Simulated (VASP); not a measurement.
Input of a VASP 6.6.1 run:

Contents of INCAR:

```
PREC = Accurate ; ENCUT = 520
EDIFF = 1E-6 ; ISMEAR = 0
SIGMA = 0.03 ; LREAL = Auto
LASPH = True ; NELM = 80
ALGO = Normal ; ISIF = 2
LWAVE = False ; LCHARG = True
GGA = PS ; LELF = True
LVHAR = True ; NBANDS = 384
LUSENCCL = False
```

The input KPOINTS:

```
regular mesh
0
Gamma
  2 2 1
```

The input POSCAR:

```
InSe
1.0
   12.1419879453      0.0000000000      0.0000000000
   -6.0709939728     10.5152700132      0.0000000000
    0.0000000000      0.0000000000     18.0520649100
In Se
36 36
Direct
    0.1121020000      0.2254630000      0.0775700000
    0.1110280000      0.5557910000      0.0771690000
    0.1108340000      0.8882710000      0.0774690000
    0.4474060000      0.2213210000      0.0762040000
    0.4458710000      0.5560510000      0.0759330000
    0.4444990000      0.8877000000      0.0788920000
    0.7791220000      0.2232470000      0.0771690000
    0.7769370000      0.5544020000      0.0777290000
    0.7755770000      0.8872910000      0.0776530000
    0.1078960000      0.2207820000      0.9257630000
    0.1155410000      0.5581410000      0.9233790000
    0.1115190000      0.8875630000      0.9233510000
    0.4417810000      0.2177840000      0.9232950000
    0.4481100000      0.5532430000      0.9230330000
    0.4424130000      0.8889820000      0.9224600000
    0.7801280000      0.2212000000      0.9243210000
    0.7790970000      0.5548240000      0.9225160000
    0.7785220000      0.8903980000      0.9207010000
    0.0043410000     -0.0031150000      0.4217000000
   -0.0009310000      0.3326000000      0.4228680000
    0.0010000000      0.6732980000      0.4202340000
    0.3223080000     -0.0054570000      0.4228170000
    0.3346290000      0.3354460000      0.4230510000
    0.3298540000      0.6605740000      0.4222410000
    0.6690190000      0.0008510000      0.4199450000
    0.6662780000      0.3315040000      0.4239010000
    0.6640020000      0.6640810000      0.4187890000
   -0.0000060000     -0.0006850000      0.5746460000
   -0.0010860000      0.3339660000      0.5767620000
   -0.0026480000      0.6621920000      0.5782960000
    0.3371530000      0.0036550000      0.5798380000
    0.3321710000      0.3361040000      0.5781720000
    0.3338990000      0.6671360000      0.5772580000
    0.6675240000     -0.0009820000      0.5794260000
    0.6719190000      0.3332770000      0.5775680000
    0.6665750000      0.6646480000      0.5792530000
    0.1081050000      0.2178480000      0.3512180000
    0.1065390000      0.5537040000      0.3539500000
    0.1123830000      0.8932820000      0.3544120000
    0.4461950000      0.2249520000      0.3518590000
    0.4422840000      0.5533800000      0.3510430000
    0.4482370000      0.8878100000      0.3548480000
    0.7753180000      0.2204600000      0.3535860000
    0.7794960000      0.5552150000      0.3508860000
    0.7792970000      0.8926650000      0.3516910000
    0.1065320000      0.2224680000      0.6467910000
    0.1107750000      0.5542590000      0.6480440000
    0.1115500000      0.8884110000      0.6442010000
    0.4442820000      0.2236360000      0.6468390000
    0.4482790000      0.5570460000      0.6428680000
    0.4494950000      0.8930600000      0.6466590000
    0.7796790000      0.2251960000      0.6483780000
    0.7819870000      0.5581240000      0.6471970000
    0.7795640000      0.8926830000      0.6482840000
    0.2214970000      0.1137050000      0.1457580000
    0.2186730000      0.4412400000      0.1469380000
    0.2233370000      0.7779440000      0.1454290000
    0.5575720000      0.1160660000      0.1472290000
    0.5555550000      0.4515180000      0.1456250000
    0.5537330000      0.7773950000      0.1484460000
    0.8850200000      0.1105460000      0.1460930000
    0.8899660000      0.4452640000      0.1500790000
    0.8893520000      0.7805580000      0.1485330000
    0.2194540000      0.1088320000      0.8524900000
    0.2219690000      0.4510430000      0.8521190000
    0.2239310000      0.7763400000      0.8512640000
    0.5503970000      0.1099220000      0.8532560000
    0.5557380000      0.4450480000      0.8533070000
    0.5592610000      0.7827330000      0.8543950000
    0.8878220000      0.1110660000      0.8494910000
    0.8854410000      0.4406600000      0.8539850000
    0.8909870000      0.7790010000      0.8530290000
```

Potentials or basis: VASP PAW PBE potentials, release 64 (In_d, Se).

Command:

```console
$ cat potpaw_PBE.64/In_d/POTCAR potpaw_PBE.64/Se/POTCAR > POTCAR
$ mpirun -np 1 vasp_std > vasp.out
```

Question: Estimate the pressure.

Answer: -0.7 GPa.

Question: What does it give for the largest force?

Answer: 1.344 eV/Å.

Question: Predict the band gap on the k mesh.

Answer: 0.61 eV.

Forces on the atoms (eV/Å):
```
In  -0.172 -0.308  0.129
In  -0.117 -0.092  0.004
In  -0.103  0.068 -0.002
In  -0.331  0.254  0.170
In  -0.417  0.118  0.045
In   0.044  0.247 -0.341
In  -0.101  0.139  0.112
In   0.149  0.200  0.000
In   0.028  0.053 -0.268
In   0.010  0.175 -0.692
In  -0.375 -0.076  0.020
In   0.080 -0.002 -0.092
In  -0.196  0.223 -0.132
In  -0.440  0.276 -0.202
In   0.109  0.013  0.291
In  -0.223 -0.145 -0.275
In  -0.059  0.090  0.094
In   0.138  0.082  0.397
In  -0.891  0.395  0.279
In   0.045 -0.194 -0.061
In  -0.002 -0.523  0.617
In   1.101  0.630  0.443
In  -0.092 -0.291 -0.084
In  -0.029  0.258  0.040
In  -0.005 -0.052  0.913
In  -0.092  0.137 -0.133
In   0.150  0.233  0.459
In  -0.062  0.055  0.215
In   0.005  0.010 -0.071
In   0.261  0.337 -0.566
In  -0.104 -0.150 -0.478
In  -0.016 -0.387 -0.207
In  -0.153  0.129 -0.099
In   0.126  0.295 -0.776
In  -0.322  0.065  0.022
In   0.314  0.477 -0.763
Se   0.085  0.266  0.225
Se   0.145  0.122 -0.163
Se   0.021 -0.438 -1.068
Se  -0.062 -0.236  0.252
Se  -0.086  0.009 -0.120
Se  -0.588 -0.164 -0.022
Se   0.093  0.291 -0.193
Se  -0.085 -0.100  0.041
Se   0.339 -0.282 -0.038
Se   0.291 -0.086 -0.060
Se   0.100  0.084 -0.021
Se  -0.065  0.004  0.193
Se   0.101  0.261  0.025
Se  -0.359 -0.037  0.643
Se  -0.259 -0.371  0.206
Se   0.079 -0.149  0.111
Se  -0.253 -0.310  0.249
Se   0.282 -0.280 -0.011
Se   0.212 -0.082 -0.037
Se   0.185  0.389  0.030
Se  -0.138 -0.020  0.286
Se   0.112 -0.262  0.075
Se   0.271 -0.523  0.168
Se   0.073 -0.097 -0.011
Se   0.279  0.034  0.075
Se  -0.042 -0.015 -0.249
Se   0.087 -0.169 -0.120
Se  -0.078  0.172  0.193
Se   0.468 -0.482  0.185
Se  -0.246  0.084  0.055
Se   0.435  0.108 -0.001
Se   0.158 -0.248 -0.039
Se  -0.166 -0.407 -0.102
Se   0.103  0.140  0.238
Se   0.261  0.200  0.006
Se  -0.012 -0.145 -0.010
```

Caveat: the PAW data sets were made with another functional, which shifts forces and pressure a little; spin-orbit coupling is left out, which moves the levels of the heavy elements.

The PBEsol single point behind this (72 atoms in its input) needed 9.7 min on one NVIDIA H100 GPU, with one MPI rank of AMD EPYC 7R13 (Zen 3). The host and GPU were shared with other jobs.
